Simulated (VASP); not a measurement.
A run of VASP 6.6.1 is set up as follows.

Contents of INCAR:

```
PREC = Accurate
ENCUT = 600
EDIFF = 1E-6
ISMEAR = 0
SIGMA = 0.01
LREAL = F
LASPH = T
NELM = 120
ALGO = Normal
ISIF = 2
LWAVE = F
LCHARG = F
NBANDS = 24
GGA_COMPAT = F
```

File KPOINTS:

```
regular mesh
0
Gamma
  6 6 6
```

Contents of POSCAR:

```
ScF3
1.0
    3.9095209481      0.0000000000      0.0000000000
    0.0000000000      3.9095209481      0.0000000000
    0.0000000000      0.0000000000      3.9095209481
Sc F
1 3
Direct
    0.0000000000      0.0000000000      0.0000000000
    0.5000000000      0.0000000000      0.0000000000
    0.0000000000      0.5000000000      0.0000000000
    0.0000000000      0.0000000000      0.5000000000
```

Potentials or basis: VASP PAW LDA potentials, release 64 (Sc_sv, F).

The run is started by

```console
$ cat potpaw_LDA.64/Sc_sv/POTCAR potpaw_LDA.64/F/POTCAR > POTCAR
$ mpirun -np 1 vasp_std > vasp.out
```

(1) Estimate the band gap on the k mesh.

(2) What does it give for the pressure?

## Answers

(1) 6.57 eV (least direct gap 7.10 eV).

(2) 6.5 GPa.

Caveat: the cell stands under pressure.

The LDA single point behind this (4 atoms in its input) needed 25 s of wall time on one MPI rank of Intel Xeon 8481C. The host was shared with other jobs.
